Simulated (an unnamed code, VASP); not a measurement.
**BN: VASP beside the unnamed code**

File INCAR:

```
PREC = Accurate ; ENCUT = 600
EDIFF = 1E-6 ; ISMEAR = 0
SIGMA = 0.05 ; LREAL = False
LASPH = True ; NELM = 120
ALGO = Normal ; ISIF = 2
LWAVE = False ; LCHARG = True
GGA = PE ; LELF = True
LVHAR = True ; NBANDS = 26
GGA_COMPAT = False
```

File KPOINTS:

```
regular mesh
0
Gamma
  10 10 2
```

POSCAR

```
BN
1.0
   -2.5116193520      0.0000000000      0.0000000000
   -1.2558096760     -2.1751261634      0.0000000000
   -1.8837145140     -1.4500841090     16.8407423124
B N
4 4
Direct
   -0.0312500000     -0.2500000000      0.8750000000
    0.1770833333      0.0833333333      0.3750000000
    0.6145833333      0.5833333333      0.1250000000
    0.4062500000      0.2500000000      0.6250000000
    0.2812500000      0.2500000000      0.1250000000
    0.0729166667     -0.0833333333      0.6250000000
    0.3020833333      0.0833333333      0.8750000000
    0.5104166667      0.4166666667      0.3750000000
```

Input for the unnamed code:

```yaml
crystal:
  lattice:
    - [-2.511619352, 0.0, 0.0]
    - [-1.255809676, -2.1751261634, 0.0]
    - [-1.883714514, -1.450084109, 16.8407423124]
  atoms:
    - { symbol: B, position: [-0.03125, -0.25, 0.875] }
    - { symbol: B, position: [0.1770833333, 0.0833333333, 0.375] }
    - { symbol: B, position: [0.6145833333, 0.5833333333, 0.125] }
    - { symbol: B, position: [0.40625, 0.25, 0.625] }
    - { symbol: "N", position: [0.28125, 0.25, 0.125] }
    - { symbol: "N", position: [0.0729166667, -0.0833333333, 0.625] }
    - { symbol: "N", position: [0.3020833333, 0.0833333333, 0.875] }
    - { symbol: "N", position: [0.5104166667, 0.4166666667, 0.375] }
basis:
  ecutwfc: 520.0
kpoints:
  mp_grid: { grid: [10, 10, 2] }
hamiltonian:
  xc: pbe
  pseudopotentials: { kind: paw, paw: { folder: soft_1 } }
scf:
  occupations: { method: gaussian, width: 0.05 }
output:
  forces: true
  stress: true
  eigenvalues: true
  write_density: true
  write_potential: true
  elf: true
  volumetric_format: npy
```

Alike in both runs: task single point; functional PBE; k mesh 10 × 10 × 2; occupations gaussian, width 0.05 eV; no spin polarisation.

```csv
,VASP,unnamed code
version,VASP 6.6.1,unnamed code
potentials or method,"VASP PAW PBE potentials, release 64 (B, N)","scalar-relativistic, plane waves, PAW"
plane-wave cutoff (eV),600,520
valence electrons in the cell,32,32
```

|  | VASP | unnamed code | unnamed code less VASP |
| --- | --- | --- | --- |
| gap on the k mesh at the Fermi level (eV) | 4.50 | 4.50 | +0.001 |
| least direct gap on the mesh (eV) | 4.80 | 4.80 | -0.001 |
| pressure (GPa) | 0.0 | 0.0 | -0.04 |
| traceless stress, the component that is largest in VASP (GPa) | -0.21 | 0.05 | +0.254 |

With one functional, cell and mesh, what is left measures potentials, basis and numerics.

How long it took:

- unnamed code: 27 s of wall time on 2 threads of an Arm Neoverse N1, started by `dft run input.yaml --threads 2 --pin off --max-ram 4096MiB --backend cpu --events-out ev --progress --plain --runs-dir out`.

Each time is that of a single run on a shared host, so it is rough. A time includes anything else that the run computed. The unnamed code was a development build.
